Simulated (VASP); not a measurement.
MgSe (gw): single point with PBEsol

Crystal: MgSe (gw).

```
CELL_PARAMETERS angstrom
0.01440 2.98382 2.94641
2.98382 0.01440 2.94641
2.99822 2.99822 0.00000
ATOMIC_POSITIONS crystal
Mg 0.00099 0.00099 0.99901
Se 0.24901 0.24901 0.25099
```

```
Program             : VASP 6.6.1
Task                : single point
Functional          : PBEsol
Potentials or basis : VASP PAW PBE potentials, release 64 (Mg, Se)
Cutoff              : 600 eV
k mesh              : 4 × 4 × 4
Occupations         : gaussian, width 0.01 eV
Spin                : no spin polarisation
```

```json
{
  "Pressure": "0.0 GPa",
  "Band gap on the k mesh": "2.48 eV, direct"
}
```

Forces in eV/Å, atoms in the order of the input:
```
Mg   0.000  0.000 -0.002
Se   0.000  0.000  0.002
```

Stress tensor (GPa, compression positive):
```
-0.09 -0.21  0.00
-0.21 -0.09  0.00
 0.00  0.00  0.12
```

Levels at points of the mesh, in eV from the valence-band top:
| k point | band 1 | band 2 | band 3 | band 4 | band 5 | band 6 | band 7 | band 8 |
| --- | --- | --- | --- | --- | --- | --- | --- | --- |
| (0.00, 0.00, 0.00) | -11.65 | -0.06 | 0.00 | 0.00 | 2.48 | 6.97 | 7.03 | 7.09 |
| (0.50, 0.00, 0.00) | -11.08 | -3.27 | -0.45 | -0.36 | 4.08 | 6.72 | 6.88 | 7.99 |
| (0.50, 0.50, 0.00) | -10.89 | -2.96 | -1.23 | -1.15 | 3.23 | 4.72 | 10.67 | 11.11 |
| (0.00, 0.00, 0.50) | -11.09 | -3.29 | -0.40 | -0.36 | 4.12 | 6.82 | 6.89 | 7.99 |
| (0.50, 0.00, 0.50) | -10.91 | -3.02 | -1.13 | -1.12 | 3.26 | 4.81 | 10.53 | 11.06 |

It took 28 s on 1 thread of AMD EPYC 7R13, with other jobs on the host, peak memory 0.18 GiB.

Caveat: the k points lie up to 0.46 Å⁻¹ apart; the PAW data sets were made with another functional, which shifts forces and pressure a little.
